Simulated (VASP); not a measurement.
AlP:

```xyz
2
Lattice="0.0000 2.7255 2.7255 2.7255 0.0000 2.7255 2.7255 2.7255 0.0000" Properties=species:S:1:pos:R:3 pbc="T T T"
P     4.0882    4.0882    4.0882
Al    0.0000    0.0000    0.0000
```

Program: VASP 6.6.1. Alike in all runs: task single point; no spin polarisation; cell as given; cutoff (eV) 500.

Task: Order these runs on this cell by their pressure, lowest first.
A. level PBE; potentials or basis VASP PAW PBE potentials, release 64 (P, Al); k mesh 6 × 6 × 6; smearing fermi-dirac 0.06 eV
B. level LDA; potentials or basis VASP PAW LDA potentials, release 64 (P, Al); k mesh 8 × 8 × 8; smearing gaussian 0.02 eV
C. level PBEsol; potentials or basis VASP PAW PBE potentials, release 64 (P, Al); k mesh 8 × 8 × 8; smearing gaussian 0.1 eV

Result: B (-0.8 GPa), C (1.0 GPa), A (2.7 GPa).

Caveats: the PAW data sets were made with another functional, which shifts forces and pressure a little (at least some runs).

Wall-clock times with 2 atoms in the input: PBE single point, 6 s; LDA single point, 8.6 s. They ran on one MPI rank of Intel Xeon Platinum 8488C (Sapphire Rapids). Each time covers all that its run computed. The hosts were shared with other jobs, which can slow a run.
